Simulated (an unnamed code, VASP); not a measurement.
## One calculation of CdF2, two programs

The input POSCAR:

```
CdF2
1.0
    0.0000000000      2.5864105711      2.5864105711
    2.5864105711      0.0000000000      2.5864105711
    2.5864105711      2.5864105711      0.0000000000
Cd F
1 2
Direct
    0.0000000000      0.0000000000      0.0000000000
    0.2500000000      0.2500000000      0.2500000000
    0.7500000000      0.7500000000      0.7500000000
```

INCAR.step1

```
SYSTEM = CdF2
PREC = Accurate ; ENCUT = 520
ISMEAR = 0 ; SIGMA = 0.01
LREAL = .FALSE. ; LASPH = .TRUE.
NELM = 80 ; NBANDS = 20
GGA = PE ; ALGO = Normal
EDIFF = 1E-4 ; LWAVE = .TRUE.
LCHARG = .FALSE.
```

INCAR.step2

```
SYSTEM = CdF2
PREC = Accurate ; ENCUT = 520
EDIFF = 1E-7 ; ISMEAR = 0
SIGMA = 0.01 ; LREAL = .FALSE.
LASPH = .TRUE. ; NELM = 80
ALGO = Normal ; ISIF = 2
LWAVE = .FALSE. ; LCHARG = .FALSE.
METAGGA = R2SCAN ; LMIXTAU = .TRUE.
NBANDS = 20 ; ISTART = 1
```

Contents of KPOINTS:

```
regular mesh
0
G
  8 8 8
  0 0 0
```

Input for the unnamed code:

```yaml
crystal:
  lattice:
    - [0.0, 2.5864105711, 2.5864105711]
    - [2.5864105711, 0.0, 2.5864105711]
    - [2.5864105711, 2.5864105711, 0.0]
  atoms:
    - { symbol: Cd, position: [0.0, 0.0, 0.0] }
    - { symbol: F, position: [0.25, 0.25, 0.25] }
    - { symbol: F, position: [0.75, 0.75, 0.75] }
kpoints:
  mp_grid: { grid: [8, 8, 8] }
  band_path:
    path:
      - [0.0, 0.0, 0.0]
      - [0.5, 0.0, 0.5]
      - [0.625, 0.25, 0.625]
      - [0.375, 0.375, 0.75]
      - [0.5, 0.5, 0.5]
      - [0.5, 0.25, 0.75]
      - [0.25, -0.5, -0.25]
    npoints: 1
hamiltonian:
  xc: r2scan
scf:
  occupations: { method: fixed }
  n_extra_bands: 4
output:
  forces: true
  stress: true
  eigenvalues: true
```

Change from the starting cell: hydrostatic strain -4.0%.

Alike in both runs: task single point; functional r2SCAN; k mesh 8 × 8 × 8; no spin polarisation.

|  | VASP | unnamed code |
| --- | --- | --- |
| version | VASP 6.6.1 | unnamed code |
| potentials or method | VASP PAW PBE potentials, release 64 (Cd, F) | plane waves, PAW |
| plane-wave cutoff (eV) | 520 | 500 |
| occupations | gaussian, width 0.01 eV | fixed |
| valence electrons in the cell | 26 | 34 |

```tsv
	VASP	unnamed code	unnamed code less VASP
gap on the k mesh at the Fermi level (eV)	4.19	4.25	+0.054
pressure (GPa)	20.6	18.6	-2.01
```

VASP's potentials were made for PBE, not for r2SCAN. VASP's potentials hold 26 valence electrons a cell and the unnamed code's 34, so a difference there can come from the potentials and not from the codes.

How long it took:

- unnamed code: 2.4 s of wall time on 2 threads of an Arm Neoverse V1, started by `dft run input.yaml --threads 2 --pin off --max-ram 2211MiB --backend cpu --events-out ev --progress --plain --runs-dir out`.

Each run was timed once on a shared host, so it is rough. A time includes anything else that the run computed. The unnamed code was a development build.
